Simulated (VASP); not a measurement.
# Sc2AlN2 (I4/mmm) in VASP: a series of runs

Sc2AlN2 is run at these levels: PBE; tasks: relaxation of shape and atoms at fixed volume, single point.

Program: VASP 6.6.1. These are calculated values, not measurements. Logs are shortened: lines on timing, memory, paths and dates and some standing lists are left out, and cuts for length are marked.

## 1. The cell of the first run

Symmetry: I4/mmm, No. 139, tetragonal system. Conventional cell: a = 3.308 Å, b = 3.308 Å, c = 12.579 Å, α = 90.00°, β = 90.00°, γ = 90.00°. Sc (site symmetry 4mm) has 5 N at 2.23 to 2.34 Å within 2.9 Å. Within 2.7 Å of Al (site symmetry 4/mmm) lie 2 N at 2.02 Å. Within 2.7 Å of N (site symmetry 4mm) lie 1 Al at 2.02 Å and 5 Sc at 2.23 to 2.34 Å.

## 2. Relaxation of shape and atoms at fixed volume, PBE (13.77 Å³/atom)

The input, INCAR:

```
SYSTEM = Sc2AlN2
PREC = Accurate
ENCUT = 600
EDIFF = 1E-7
ISMEAR = 0
SIGMA = 0.1
LREAL = .False.
LASPH = .True.
NELM = 80
ALGO = Normal
ISIF = 4
LWAVE = .False.
LCHARG = .False.
GGA = PE
IBRION = 2
NSW = 50
EDIFFG = -0.01
```

The input, KPOINTS:

```
regular mesh
0
Gamma
  14 14 14
  0 0 0
```

The input, POSCAR:

```
Sc2AlN2
1.0
   -1.6540710246      1.6540710246      6.2893584245
    1.6540710246     -1.6540710246      6.2893584245
    1.6540710246      1.6540710246     -6.2893584245
Sc Al N
2 1 2
Direct
    0.6621389399      0.6621389399      0.0000000000
    0.3378610601      0.3378610601      0.0000000000
    0.0000000000      0.0000000000      0.0000000000
    0.8392656565      0.8392656565      0.0000000000
    0.1607343435      0.1607343435      0.0000000000
```

Potentials or basis: VASP PAW PBE potentials, release 64 (Sc_sv, Al, N).

Launch:

```
> cat potpaw_PBE.64/Sc_sv/POTCAR potpaw_PBE.64/Al/POTCAR potpaw_PBE.64/N/POTCAR > POTCAR
> mpirun -np 1 vasp_std > vasp.out
```

OUTCAR:

```text
SYSTEM = Sc2AlN2
   PREC = Accurate
   ENCUT = 600
   EDIFF = 1E-7
   ISMEAR = 0
   LREAL = .False.
   LASPH = .True.
   NELM = 80
   ISIF = 4
   GGA = PE
   IBRION = 2
   NSW = 50
   EDIFFG = -0.01

 ion  position               nearest neighbor table
   1  0.662  0.662  0.000-   4 2.23   5 2.34   5 2.34   5 2.34   5 2.34   3 3.10   3 3.10   3 3.10
                             3 3.10   2 3.22   2 3.22   2 3.22   2 3.22
   2  0.338  0.338  0.000-   5 2.23   4 2.34   4 2.34   4 2.34   4 2.34   3 3.10   3 3.10   3 3.10
                             3 3.10   1 3.22   1 3.22   1 3.22   1 3.22
   3  0.000  0.000  0.000-   4 2.02   5 2.02   2 3.10   1 3.10   1 3.10   1 3.10   2 3.10   2 3.10
                             1 3.10   2 3.10
   4  0.839  0.839  0.000-   3 2.02   1 2.23   2 2.34   2 2.34   2 2.34   2 2.34
   5  0.161  0.161  0.000-   3 2.02   2 2.23   1 2.34   1 2.34   1 2.34   1 2.34

  LATTYP: Found a body centered tetragonal cell.
 ALAT       =     3.3081420492
 C/A-ratio  =     3.8023508852

  Lattice vectors:

 A1 = (  -1.6540710246,   1.6540710246,   6.2893584245)
 A2 = (   1.6540710246,  -1.6540710246,   6.2893584245)
 A3 = (   1.6540710246,   1.6540710246,  -6.2893584245)

Analysis of symmetry for initial positions (statically):
=====================================================================
 Subroutine PRICEL returns:
 Original cell was already a primitive cell.

 Routine SETGRP: Setting up the symmetry group for a
 body centered tetragonal supercell.

 Subroutine GETGRP returns: Found 16 space group operations
 (whereof 16 operations were pure point group operations)
 out of a pool of 16 trial point group operations.

The static configuration has the point symmetry D_4h.

Analysis of symmetry for dynamics (positions and initial velocities):
=====================================================================
 Subroutine PRICEL returns:
 Original cell was already a primitive cell.

 Routine SETGRP: Setting up the symmetry group for a
 body centered tetragonal supercell.

 Subroutine GETGRP returns: Found 16 space group operations
 (whereof 16 operations were pure point group operations)
 out of a pool of 16 trial point group operations.

The dynamic configuration has the point symmetry D_4h.

 Subroutine INISYM returns: Found 16 space group operations
 (whereof 16 operations are pure point group operations),
 and found     1 'primitive' translations

----------------------------------------------------------------------------------------

                                     Primitive cell

  volume of cell :      68.8295

  direct lattice vectors                    reciprocal lattice vectors
    -1.654071025  1.654071025  6.289358424     0.000000000  0.302284480  0.079499365
     1.654071025 -1.654071025  6.289358424     0.302284480  0.000000000  0.079499365
     1.654071025  1.654071025 -6.289358424     0.302284480  0.302284480  0.000000000

  length of vectors
     6.710285486  6.710285486  6.710285486     0.312563683  0.312563683  0.427494812

  position of ions in fractional coordinates (direct lattice)
     0.662138940  0.662138940  0.000000000
     0.337861060  0.337861060  0.000000000
     0.000000000  0.000000000  0.000000000
     0.839265656  0.839265656  0.000000000
     0.160734344  0.160734344  0.000000000

  ion indices of the primitive-cell ions
   primitive index   ion index
                 1           1
                 2           2
                 3           3
                 4           4
                 5           5

----------------------------------------------------------------------------------------

 KPOINTS: regular mesh

Automatic generation of k-mesh.
 Grid dimensions read from file:
 generate k-points for:   14   14   14

 Generating k-lattice:

  Cartesian coordinates                     Fractional coordinates (reciprocal lattice)
     0.000000000  0.021591749  0.005678526     0.071428571  0.000000000  0.000000000
     0.021591749  0.000000000  0.005678526     0.000000000  0.071428571  0.000000000
     0.021591749  0.021591749  0.000000000     0.000000000  0.000000000  0.071428571

  Length of vectors
     0.022325977  0.022325977  0.030535344

  Shift w.r.t. Gamma in fractional coordinates (k-lattice)
     0.000000000  0.000000000  0.000000000

 Subroutine IBZKPT returns following result:
 ===========================================

 Found    244 irreducible k-points:

 Following reciprocal coordinates:
            Coordinates               Weight
  0.000000  0.000000  0.000000      1.000000
  0.071429  0.000000  0.000000      8.000000
  0.142857  0.000000  0.000000      8.000000
  0.214286 -0.000000  0.000000      8.000000
  0.285714  0.000000  0.000000      8.000000
  0.357143 -0.000000  0.000000      8.000000
[... 16 lines left out ...]
  0.214286  0.142857  0.000000     16.000000
  0.285714  0.142857 -0.000000     16.000000
 [... further k-points ...]
   k-points           NKPTS =    244   k-points in BZ     NKDIM =    244   number of bands    NBANDS=     21
   number of dos      NEDOS =    301   number of ions     NIONS =      5
   total plane-waves  NPLWV = 157464
   dimension x,y,z NGX =    54 NGY =   54 NGZ =   54
   dimension x,y,z NGXF=   108 NGYF=  108 NGZF=  108
   ions per type =               2   1   2
   NGX,Y,Z   is equivalent  to a cutoff of  13.38, 13.38, 13.38 a.u.
   NGXF,Y,Z  is equivalent  to a cutoff of  26.76, 26.76, 26.76 a.u.
 SYSTEM =  Sc2AlN2
   PREC   = accura    normal or accurate (medium, high low for compatibility)
   ISTART =      0    job   : 0-new  1-cont  2-samecut
   ICHARG =      2    charge: 1-file 2-atom 10-const
   ISPIN  =      1    spin polarized calculation?
   LNONCOLLINEAR =      F non collinear calculations
   LSORBIT =      F    spin-orbit coupling
   LASPH  =      T    aspherical Exc in radial PAW
   ENCUT  =  600.0 eV  44.10 Ry    6.64 a.u.  13.40 13.40 13.40*2*pi/ulx,y,z
   NELM   =     80;   NELMIN=  2; NELMDL= -5     # of ELM steps
   EDIFF  = 0.1E-06   stopping-criterion for ELM
   LREAL  =      F    real-space projection
   EDIFFG = -.1E-01   stopping-criterion for IOM
   NSW    =     50    number of steps for IOM
   IBRION =      2    ionic relax: 0-MD 1-quasi-New 2-CG
   NFREE  =      1    steps in history (QN), initial steepest desc. (CG)
   ISIF   =      4    stress and relaxation
   ISYM   =      2    0-nonsym 1-usesym 2-fastsym
   POTIM  = 0.5000    time-step for ionic-motion
   TEBEG  =    0.0;   TEEND  =   0.0 temperature during run
   PSTRESS=    0.0 pullay stress
   NELECT =      35.0000    total number of electrons
   NUPDOWN=      -1.0000    fix difference up-down
   EMIN   =  10.00;   EMAX   =-10.00  energy-range for DOS
   EFERMI =   0.00;   METHOD = LEGACY
   ISMEAR =     0;   SIGMA  =   0.10  broadening in eV -4-tet -1-fermi 0-gaus
   EFERMI_NEDOS =   21; number of points for ismear=-14 and -15
   IALGO  =     38    algorithm
   IMIX   =      4    mixing-type and parameters
     AMIX     =   0.40;   BMIX     =  1.00
     AMIX_MAG =   1.60;   BMIX_MAG =  1.00
  volume/ion in A,a.u.               =      13.77        92.90
  Fermi-wavevector in a.u.,A,eV,Ry     =   1.306690  2.469286 23.231121  1.707439
  Thomas-Fermi vector in A             =   2.437475
   LORBIT       =      0    0 simple, 1 ext, 2 COOP (PROOUT), +10 PAW based schemes
   GGA     = PE    functional components
   LHFCALC =     F    Hartree Fock is set to
   AEXX    =    0.0000 exact exchange contribution
   IVDW    =     0    specifies the selected vdW correction
   LEPSILON=     F    determine dielectric tensor
   LRPA    =     F    only Hartree local field effects (RPA)
 conjugate gradient relaxation of ions
 non-spin polarized calculation
 Gauss-broadening in eV      SIGMA  =   0.10
  energy-cutoff  :      600.00
  volume of cell :       68.83
 maximum number of plane-waves:      2322
 NGX is ok and might be reduce to    54

--------------------------------------- Ionic step        1  -------------------------------------------

 number of electron      34.9999999 magnetization

 Free energy of the ion-electron system (eV)
  ---------------------------------------------------
  ext. energy  EPLUGINS =         0.00000000
  ---------------------------------------------------
  free energy    TOTEN  =       -39.82755263 eV

  energy without entropy =      -39.81364627  energy(sigma->0) =      -39.82059945

------------------------ aborting loop because EDIFF is reached ----------------------------------------

  FORCE on cell =-STRESS in cart. coord.  units (eV):
  Direction    XX          YY          ZZ          XY          YZ          ZX
  --------------------------------------------------------------------------------------
  -------------------------------------------------------------------------------------
  Total       -5.1230804     -5.1230804     -5.3575925      0.0000000      0.0000000      0.0000000
  in kB     -119.2523940   -119.2523940   -124.7112452      0.0000000      0.0000000      0.0000000
  external PRESSURE =    -121.0720111 kB  Pullay stress =       0.0000000 kB

 VOLUME and BASIS-vectors are now :
 -----------------------------------------------------------------------------
  energy-cutoff  :      600.00
  volume of cell :       68.83
      direct lattice vectors                 reciprocal lattice vectors
    -1.654071025  1.654071025  6.289358424     0.000000000  0.302284480  0.079499365
     1.654071025 -1.654071025  6.289358424     0.302284480  0.000000000  0.079499365
     1.654071025  1.654071025 -6.289358424     0.302284480  0.302284480  0.000000000
[... 40 lines left out ...]
 POSITION                                       TOTAL-FORCE (eV/Angst)
 -----------------------------------------------------------------------------------
      0.00000      0.00000      8.32160        -0.000000     -0.000000      0.046016
      1.65532      1.65532     -2.04172        -0.000000     -0.000000     -0.046016
      1.65532      1.65532      6.27987         0.000000      0.000000     -0.000000
      1.65532      1.65532      4.26070         0.000000      0.000000     -0.005025
      1.65532      1.65532     -4.26070         0.000000      0.000000      0.005025
 -----------------------------------------------------------------------------------
    total drift:                               -0.000000     -0.000000      0.000000

  FREE ENERGIE OF THE ION-ELECTRON SYSTEM (eV)
  ---------------------------------------------------
  free  energy   TOTEN  =       -39.8286201843 eV

  energy  without entropy=      -39.8146721898  energy(sigma->0) =      -39.82164619

--------------------------------------- Ionic step        3  -------------------------------------------

 number of electron      34.9999999 magnetization

 Free energy of the ion-electron system (eV)
  ---------------------------------------------------
  ext. energy  EPLUGINS =         0.00000000
  ---------------------------------------------------
  free energy    TOTEN  =       -39.82880805 eV

  energy without entropy =      -39.81484421  energy(sigma->0) =      -39.82182613

 E-fermi :   6.3486     XC(G=0): -10.9540

 val. band max:        6.3470819185   @ k =  -0.3571   0.4286   0.0714
 cond. band min:       6.3586642055   @ k =   0.3571   0.1429   0.0000
 fundamental gap:      0.0115822870
 Fermi energy:         6.3485871011

 k-point     1 :       0.0000    0.0000    0.0000
  band No.  band energies     occupation
      1     -43.3977      2.00000
      2     -43.3420      2.00000
      3     -22.1702      2.00000
      4     -21.9709      2.00000
      5     -21.9709      2.00000
      6     -21.9349      2.00000
[... 13 lines left out ...]
     20       8.0309      0.00000
     21       8.0309      0.00000
[... 529 lines left out ...]
 k-point    24 :       0.2857    0.1429   -0.0000
  band No.  band energies     occupation
      1     -43.3704      2.00000
      2     -43.3393      2.00000
      3     -22.1724      2.00000
      4     -22.1407      2.00000
      5     -21.9956      2.00000
      6     -21.9683      2.00000
[... 13 lines left out ...]
     20       8.2378      0.00000
     21       8.6793      0.00000

 [... further k-points ...]

------------------------ aborting loop because EDIFF is reached ----------------------------------------

  FORCE on cell =-STRESS in cart. coord.  units (eV):
  Direction    XX          YY          ZZ          XY          YZ          ZX
  --------------------------------------------------------------------------------------
  -------------------------------------------------------------------------------------
  Total       -5.1314053     -5.1314053     -5.0976156      0.0000000     -0.0000000      0.0000000
  in kB     -119.4461776   -119.4461776   -118.6596387      0.0000000     -0.0000000      0.0000000
  external PRESSURE =    -119.1839980 kB  Pullay stress =       0.0000000 kB

 VOLUME and BASIS-vectors are now :
 -----------------------------------------------------------------------------
  energy-cutoff  :      600.00
  volume of cell :       68.83
      direct lattice vectors                 reciprocal lattice vectors
    -1.656109372  1.656109372  6.273886009     0.000000000  0.301912427  0.079695423
     1.656109372 -1.656109372  6.273886009     0.301912427  0.000000000  0.079695423
     1.656109372  1.656109372 -6.273886009     0.301912427  0.301912427  0.000000000

 POSITION                                       TOTAL-FORCE (eV/Angst)
 -----------------------------------------------------------------------------------
      0.00000      0.00000      8.31701         0.000000      0.000000      0.003476
      0.00000      0.00000      4.23076        -0.000000     -0.000000     -0.003476
      0.00000      0.00000      0.00000         0.000000      0.000000     -0.000000
      0.00000      0.00000     10.53028        -0.000000     -0.000000     -0.001941
      0.00000      0.00000      2.01749         0.000000      0.000000      0.001941
 -----------------------------------------------------------------------------------
    total drift:                               -0.000000     -0.000000      0.000000

  FREE ENERGIE OF THE ION-ELECTRON SYSTEM (eV)
  ---------------------------------------------------
  free  energy   TOTEN  =       -39.8288080487 eV

  energy  without entropy=      -39.8148442074  energy(sigma->0) =      -39.82182613

 reached required accuracy - stopping structural energy minimisation
```

Wall time 1.8 h (1 thread of Intel Xeon 8259CL, shared host); peak memory 0.73 GiB.

What came out:

```
Free energy                  : -39.8288 eV
Energy gained by relaxing    : 0.3 meV/atom
Ionic steps                  : 3
Pressure after relaxing      : -11.9 GPa
Largest force after relaxing : 0.003 eV/Å
Band gap on the k mesh       : zero (an odd number of electrons rules out a gap without spin polarisation)
```

Forces on the atoms (eV/Å):
```
Sc   0.000  0.000  0.003
Sc   0.000  0.000 -0.003
Al   0.000  0.000  0.000
N    0.000  0.000 -0.002
N    0.000  0.000  0.002
```

Step by step:
```csv
step,energy change (eV),largest force (eV/Å),pressure (GPa),volume (Å³)
1,0.0000,0.1100,-12.11,68.83
2,-0.0011,0.0460,-12.00,68.83
3,-0.0013,0.0035,-11.92,68.83
```

Final structure:
```xyz
5
Lattice="-1.6561 1.6561 6.2739 1.6561 -1.6561 6.2739 1.6561 1.6561 -6.2739" Properties=species:S:1:pos:R:3 pbc="T T T"
Sc    0.0000    0.0000    8.3170
Sc    0.0000    0.0000    4.2308
Al    0.0000    0.0000    0.0000
N     0.0000    0.0000   10.5303
N     0.0000    0.0000    2.0175
```

Levels at points of the mesh, in eV from the Fermi level:
| k point | band 14 | band 15 | band 16 | band 17 | band 18 | band 19 | band 20 | band 21 |
| --- | --- | --- | --- | --- | --- | --- | --- | --- |
| (0.00, 0.00, 0.00) | -2.44 | -2.44 | -2.18 | -2.18 | -0.75 | 0.32 | 1.68 | 1.68 |
| (0.50, 0.00, 0.00) | -4.39 | -3.80 | -3.75 | -2.18 | -0.11 | 2.40 | 2.58 | 2.65 |
| (0.50, 0.50, 0.00) | -4.09 | -3.86 | -3.37 | -1.94 | -0.20 | 0.38 | 0.66 | 2.74 |
| (0.50, 0.50, 0.50) | -2.50 | -2.03 | -2.03 | -0.90 | -0.87 | 0.57 | 1.14 | 1.14 |

## 3. Single point, PBE

This run uses another cell than the first one, of 12.52 Å³/atom.

The input, INCAR:

```
PREC = Accurate
ENCUT = 600
EDIFF = 1E-6
ISMEAR = 0
SIGMA = 0.2
LREAL = False
LASPH = True
NELM = 120
ALGO = Normal
ISIF = 2
LWAVE = False
LCHARG = True
GGA = PE
LELF = True
LVHAR = True
NBANDS = 26
GGA_COMPAT = False
```

The input, KPOINTS:

```
regular mesh
0
Gamma
  6 6 6
```

The input, POSCAR:

```
Sc2AlN2
1.0
   -1.6020082972      1.6020082972      6.0967574711
    1.6020082972     -1.6020082972      6.0967574711
    1.6020082972      1.6020082972     -6.0967574711
Sc Al N
2 1 2
Direct
    0.3450721610      0.3450721610      0.0000000000
    0.6660079538      0.6660079538      0.0000000000
    0.0055391091      0.0055391091      0.0000000000
    0.8448029062      0.8448029062      0.0000000000
    0.1662748699      0.1662748699      0.0000000000
```

Potentials or basis: VASP PAW PBE potentials, release 64 (Sc_sv, Al, N).

Launch:

```
> cat potpaw_PBE.64/Sc_sv/POTCAR potpaw_PBE.64/Al/POTCAR potpaw_PBE.64/N/POTCAR > POTCAR
> mpirun -np 1 vasp_std > vasp.out
```

Wall time 5.7 min (1 thread of Intel Xeon 8481C, shared host); peak memory 0.38 GiB.

It converged, with:

- Free energy: -40.0729 eV
- Pressure: 0.6 GPa
- Largest force: 0.036 eV/Å
- Band gap on the k mesh: zero (an odd number of electrons rules out a gap without spin polarisation)

Forces in eV/Å, atoms in the order of the input:
```
Sc   0.000  0.000  0.036
Sc   0.000  0.000 -0.036
Al   0.000  0.000  0.000
N    0.000  0.000  0.034
N    0.000  0.000 -0.034
```

Stress tensor (GPa, compression positive):
```
0.69 0.00 0.00
0.00 0.69 0.00
0.00 0.00 0.47
```

Levels at points of the mesh, in eV from the Fermi level:
| k point | band 16 | band 17 | band 18 | band 19 | band 20 | band 21 |
| --- | --- | --- | --- | --- | --- | --- |
| (0.00, 0.00, 0.00) | -2.23 | -2.23 | -0.87 | 0.16 | 1.89 | 1.89 |
| (0.50, 0.00, 0.00) | -4.07 | -2.39 | -0.03 | 2.63 | 2.95 | 2.98 |
| (0.50, 0.50, 0.00) | -3.46 | -2.23 | -0.28 | 0.25 | 0.66 | 2.82 |
| (0.50, 0.50, 0.50) | -2.07 | -1.05 | -0.90 | 0.48 | 1.25 | 1.25 |

The gap in the log of VASP goes by the Fermi energy; the results here count the filled bands.